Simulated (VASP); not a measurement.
The system is VO2.

```
V O
1.0
     4.50720    0.00000    0.00000
     0.00000    4.50720    0.00000
     0.00000    0.00000    3.04445
V O
2 4
Cartesian
  2.2536 2.2536 1.5222
  0.0000 0.0000 0.0000
  0.9031 3.6041 1.5222
  3.6041 0.9031 1.5222
  3.1567 3.1567 0.0000
  1.3505 1.3505 0.0000
```

- Program: VASP 6.6.1
- Task: relaxation of cell and atoms
- Functional: BLYP
- Dispersion: D3(BJ)
- Potentials or basis: VASP PAW PBE potentials, release 64 (V_sv, O)
- Cutoff: 600 eV
- k mesh: 6 × 6 × 9
- Occupations: fermi-dirac, width 0.05 eV
- Spin: collinear spin, ferromagnetic start
- Starting moments: [2.0, 2.0, 0.0, 0.0, 0.0, 0.0] μB

At the start: pressure -9.9 GPa; volume 10.31 Å³/atom.

Problem. How do energy, volume and symmetry change on relaxing?

Solution. Over 10 steps the energy falls by 47.0 meV/atom and the volume is 9.87 Å³/atom (-4.2 %); space group P4_2/mnm (No. 136, to 0.1 Å) before and after; moment 2.00 μB per cell.

The path:
```
step  energy change (eV)  largest force (eV/Å)  pressure (GPa)  volume (Å³)
   1              0.0000                0.2020           -9.88        61.85
   2             -0.1253                0.3701           14.48        56.28
   3             -0.1998                0.0796            4.20        58.22
   4             -0.2757                0.1841            2.34        58.81
   5             -0.2758                0.1888            2.28        58.84
   6             -0.2754                0.0632           -2.86        59.96
   7             -0.2813                0.0596           -0.31        59.39
   8             -0.2813                0.0622           -0.26        59.37
   9             -0.2819                0.0191           -0.03        59.29
  10             -0.2819                0.0001            0.08        59.25
```

Final structure:
```
CELL_PARAMETERS angstrom
4.56145 0.00000 0.00000
0.00000 4.56145 0.00000
0.00000 0.00000 2.84757
ATOMIC_POSITIONS crystal
V 0.50000 0.50000 0.50000
V 0.00000 0.00000 0.00000
O 0.20081 0.79919 0.50000
O 0.79919 0.20081 0.50000
O 0.70081 0.70081 0.00000
O 0.29919 0.29919 0.00000
```

Caveat: the PAW data sets were made with another functional, which shifts forces and pressure a little.

Time and hardware: the BLYP+D3(BJ) cell relaxation behind this (6 atoms in its input) took 30 min of wall time on one MPI rank of virtual AMD Turin. The command was `mpirun -np 1 vasp_std > vasp.out`. The host was shared with other jobs.
